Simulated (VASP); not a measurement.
# Fe (Im-3m) in VASP: further runs, part 2 of 2

VASP 6.6.1.

**3. Single point, r2SCAN (volume scaled by 0.92)**

POSCAR reads:

```
Fe
1.0
   -1.3275991537      1.3275991537      1.3275991537
    1.3275991537     -1.3275991537      1.3275991537
    1.3275991537      1.3275991537     -1.3275991537
Fe
1
Direct
    0.0000000000      0.0000000000      0.0000000000
```

INCAR.step1 reads:

```
SYSTEM = Fe
PREC = Accurate ; ENCUT = 660
ISMEAR = -1 ; SIGMA = 0.1
LREAL = .False. ; LASPH = .True.
NELM = 120 ; NBANDS = 10
GGA = PE ; ALGO = Normal
EDIFF = 1E-5 ; LWAVE = .True.
LCHARG = .False. ; GGA_COMPAT = .False.
```

INCAR.step2 reads:

```
SYSTEM = Fe
PREC = Accurate ; ENCUT = 660
EDIFF = 1E-6 ; ISMEAR = -1
SIGMA = 0.1 ; LREAL = .False.
LASPH = .True. ; NELM = 120
ALGO = Normal ; ISIF = 2
LWAVE = .False. ; LCHARG = .True.
METAGGA = R2SCAN ; LMIXTAU = .True.
LELF = .True. ; LVHAR = .True.
NBANDS = 10 ; ISTART = 1
GGA_COMPAT = .False.
```

KPOINTS reads:

```
Automatic mesh
0
Gamma
  26 26 26
  0 0 0
```

Potentials or basis: VASP PAW PBE potentials, release 64 (Fe).

Command:

```sh
> cat potpaw_PBE.64/Fe/POTCAR > POTCAR
> cp INCAR.step1 INCAR
> mpirun -np 1 vasp_std > vasp.out
> cp INCAR.step2 INCAR
> mpirun -np 1 vasp_std > vasp.out
```

OUTCAR:

```text
SYSTEM = Fe
   PREC = Accurate
   ENCUT = 660
   EDIFF = 1E-6
   ISMEAR = -1
   LREAL = .False.
   LASPH = .True.
   NELM = 120
   ISIF = 2
   METAGGA = R2SCAN
   ISTART = 1

 ion  position               nearest neighbor table
   1  0.000  0.000  0.000-

  LATTYP: Found a body centered cubic cell.
 ALAT       =     2.6551983074

  Lattice vectors:

 A1 = (  -1.3275991537,   1.3275991537,   1.3275991537)
 A2 = (   1.3275991537,  -1.3275991537,   1.3275991537)
[... 489 lines left out ...]
      9      33.2388      0.00000
     10      35.9847      0.00000

 [... further k-points ...]

------------------------ aborting loop because EDIFF is reached ----------------------------------------

  FORCE on cell =-STRESS in cart. coord.  units (eV):
  Direction    XX          YY          ZZ          XY          YZ          ZX
  --------------------------------------------------------------------------------------
  -------------------------------------------------------------------------------------
  Total        1.7785685      1.7785685      1.7785685      0.0000000     -0.0000000     -0.0000000
  in kB      304.4530121    304.4530121    304.4530121      0.0000000     -0.0000000     -0.0000000
  external PRESSURE =     304.4530121 kB  Pullay stress =       0.0000000 kB

 VOLUME and BASIS-vectors are now :
 -----------------------------------------------------------------------------
  energy-cutoff  :      660.00
  volume of cell :        9.36
      direct lattice vectors                 reciprocal lattice vectors
    -1.327599154  1.327599154  1.327599154     0.000000000  0.376619704  0.376619704
     1.327599154 -1.327599154  1.327599154     0.376619704  0.000000000  0.376619704
     1.327599154  1.327599154 -1.327599154     0.376619704  0.376619704  0.000000000

 POSITION                                       TOTAL-FORCE (eV/Angst)
 -----------------------------------------------------------------------------------
      0.00000      0.00000      0.00000         0.000000     -0.000000      0.000000
 -----------------------------------------------------------------------------------
    total drift:                                0.000000     -0.000000      0.000000

  FREE ENERGIE OF THE ION-ELECTRON SYSTEM (eV)
  ---------------------------------------------------
  free  energy   TOTEN  =       -13.2726392167 eV

  energy  without entropy=      -13.1896388794  energy(sigma->0) =      -13.23113905
```

OUTCAR.step1:

```text
SYSTEM = Fe
   PREC = Accurate
   ENCUT = 660
   ISMEAR = -1
   LREAL = .False.
   LASPH = .True.
[... 528 lines left out ...]
 -----------------------------------------------------------------------------------
      0.00000      0.00000      0.00000        -0.000000     -0.000000      0.000000
 -----------------------------------------------------------------------------------
    total drift:                                0.000000     -0.000000      0.000000

  FREE ENERGIE OF THE ION-ELECTRON SYSTEM (eV)
  ---------------------------------------------------
  free  energy   TOTEN  =        -7.6883905130 eV

  energy  without entropy=       -7.5975963706  energy(sigma->0) =       -7.64299344
```

OSZICAR.step1:

```text
N       E                     dE             d eps       ncg     rms          rms(c)
DAV:   1     0.216804521215E+02    0.21680E+02   -0.51586E+03 10630   0.132E+03
DAV:   2    -0.836984957680E+01   -0.30050E+02   -0.28609E+02 10388   0.152E+02
DAV:   3    -0.902394069337E+01   -0.65409E+00   -0.64639E+00 11196   0.275E+01
DAV:   4    -0.902663331854E+01   -0.26926E-02   -0.26920E-02 10962   0.163E+00
DAV:   5    -0.902665004315E+01   -0.16725E-04   -0.16725E-04 11098   0.125E-01    0.138E+01
DAV:   6    -0.776559103903E+01    0.12611E+01   -0.84821E+00 10970   0.480E+01    0.164E+00
DAV:   7    -0.770888524129E+01    0.56706E-01   -0.21621E-01 11268   0.772E+00    0.130E+00
DAV:   8    -0.769043059442E+01    0.18455E-01   -0.11102E-02 14932   0.881E-01    0.354E-01
DAV:   9    -0.768839807867E+01    0.20325E-02   -0.10126E-03 10872   0.352E-01    0.629E-02
DAV:  10    -0.768839051304E+01    0.75656E-05   -0.45282E-06  7644   0.284E-02
   1 F= -.76883905E+01 E0= -.76429934E+01  d E =-.907941E-01
```

Wall time 3 min (1 thread of Intel Xeon 6975P-C, shared host); peak memory 0.19 GiB.

Results:

- Free energy: -13.2726 eV
- Pressure: 30.4 GPa
- Band gap on the k mesh: zero (band 4 reaches 9.14 eV, above the bottom of band 5 at 6.65 eV)

Levels at points of the mesh, in eV from the Fermi level:
```
           k point  band 2  band 3  band 4  band 5  band 6  band 7
(0.00, 0.00, 0.00)   -2.25   -2.25   -2.25   -0.02   -0.02   28.05
(0.50, 0.00, 0.00)   -3.85   -0.06    0.31    0.40    1.55   10.07
(0.50, 0.50, 0.50)   -5.73    1.17    1.17    1.17   12.04   12.04
```

Caveat: the PAW data sets were made with another functional, which shifts forces and pressure a little; the run has no spin polarisation. Spin polarisation is off, so any magnetic state and its effect on volume and gap are missing.

**4. Single point, r2SCAN (volume scaled by 0.96)**

POSCAR reads:

```
Fe
1.0
   -1.3465674186      1.3465674186      1.3465674186
    1.3465674186     -1.3465674186      1.3465674186
    1.3465674186      1.3465674186     -1.3465674186
Fe
1
Direct
    0.0000000000      0.0000000000      0.0000000000
```

INCAR.step1 reads:

```
PREC = Accurate
ENCUT = 660
ISMEAR = -1
SIGMA = 0.1
LREAL = F
LASPH = T
NELM = 120
NBANDS = 10
GGA = PE
ALGO = Normal
EDIFF = 1E-5
LWAVE = T
LCHARG = F
GGA_COMPAT = F
```

INCAR.step2 reads:

```
PREC = Accurate
ENCUT = 660
EDIFF = 1E-6
ISMEAR = -1
SIGMA = 0.1
LREAL = F
LASPH = T
NELM = 120
ALGO = Normal
ISIF = 2
LWAVE = F
LCHARG = F
METAGGA = R2SCAN
LMIXTAU = T
NBANDS = 10
ISTART = 1
GGA_COMPAT = F
```

KPOINTS reads:

```
regular mesh
0
Gamma
  26 26 26
```

Command:

```sh
> cat potpaw_PBE.64/Fe/POTCAR > POTCAR
> cp INCAR.step1 INCAR
> mpirun -np 1 vasp_std > vasp.out
> cp INCAR.step2 INCAR
> mpirun -np 1 vasp_std > vasp.out
```

It took 3.3 min on 1 thread of Intel Xeon 6975P-C, shared host; peak memory 0.19 GiB.

It converged, with:

```yaml
Free_energy: -13.3283 eV
Pressure: 13.8 GPa
Band_gap_on_the_k_mesh: zero (band 4 reaches 8.54 eV, above the bottom of band 5 at 6.22 eV)
```

Levels at points of the mesh, in eV from the Fermi level:
| k point | band 1 | band 2 | band 3 | band 4 | band 5 | band 6 | band 7 | band 8 | band 9 |
| --- | --- | --- | --- | --- | --- | --- | --- | --- | --- |
| (0.00, 0.00, 0.00) | -9.85 | -2.12 | -2.12 | -2.12 | -0.01 | -0.01 | 27.60 | 27.60 | 27.60 |
| (0.50, 0.00, 0.00) | -5.63 | -3.63 | -0.06 | 0.29 | 0.37 | 1.45 | 9.60 | 20.53 | 24.14 |
| (0.50, 0.50, 0.50) | -5.38 | -5.38 | 1.09 | 1.09 | 1.09 | 11.66 | 11.66 | 11.66 | 18.10 |

Caveat: the PAW data sets were made with another functional, which shifts forces and pressure a little; the run has no spin polarisation. Spin polarisation is off, so any magnetic state and its effect on volume and gap are missing.

**5. Summary**

| cell | gap on the mesh (eV) | pressure (GPa) |
| --- | --- | --- |
| a = 2.266 Å, angles 109.5°, 1 atom | none | 51.3 |
| a = 2.299 Å, angles 109.5°, 1 atom | none | 30.4 |
| a = 2.332 Å, angles 109.5°, 1 atom | none | 13.8 |

Alike in all rows: task single point; level r2SCAN; potentials or basis VASP PAW PBE potentials, release 64 (Fe); no spin polarisation; k mesh 26 × 26 × 26; cutoff (eV) 660; smearing fermi-dirac 0.1 eV.

Caveats: the PAW data sets were made with another functional, which shifts forces and pressure a little; the run has no spin polarisation.

Total energies depend on the potentials used, so only differences within one code and one set of settings carry meaning.
